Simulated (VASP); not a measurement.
TaO4: single point with PBE

TaO4:

```
Ta O
1.0
     2.05900   -2.67763    0.00000
     2.05900    2.67763    0.00000
     0.00000    0.00000    5.62851
Ta O
1 4
Cartesian
  0.0000 0.0000 0.0000
  1.0295 1.3388 1.2213
  1.0295 -1.3388 4.4072
  1.0295 1.3388 4.4072
  1.0295 -1.3388 1.2213
```

The cell was generated, and may not be a known phase.

```
Program             : VASP 6.6.1
Task                : single point
Functional          : PBE
Potentials or basis : VASP PAW PBE potentials, release 64 (Ta_pv, O)
Cutoff              : 600 eV
k mesh              : 5 × 5 × 4
Occupations         : gaussian, width 0.2 eV
Spin                : no spin polarisation
```

```
Pressure               : 0.6 GPa
Largest force          : 0.032 eV/Å
Band gap on the k mesh : zero (an odd number of electrons rules out a gap without spin polarisation)
```

Forces in eV/Å, atoms in the order of the input:
```
Ta   0.000  0.000  0.000
O    0.000  0.000  0.032
O    0.000  0.000 -0.032
O    0.000  0.000 -0.032
O    0.000  0.000  0.032
```

Stress tensor (GPa, compression positive):
```
0.33 0.00 0.00
0.00 0.51 0.00
0.00 0.00 0.91
```

Levels at points of the mesh, in eV from the Fermi level:
```csv
k point,band 13,band 14,band 15,band 16,band 17,band 18,band 19,band 20,band 21,band 22
"(0.00, 0.00, 0.00)",-2.02,-1.90,-1.45,-1.27,0.43,1.92,2.14,2.21,3.32,7.97
"(0.00, 0.00, 0.50)",-2.06,-1.96,-1.94,-1.42,0.14,1.96,2.15,2.20,3.50,8.10
```

Run time: 36 s on 1 thread of Intel Xeon 8481C, on a shared host, peak memory 0.21 GiB.

Caveat: the k points lie up to 0.38 Å⁻¹ apart, too coarse for converged energies and pressures of a metal; spin-orbit coupling is left out, which moves the levels of the heavy elements; an odd number of electrons without spin polarisation forces a metal; a magnetic or distorted state may lie lower.
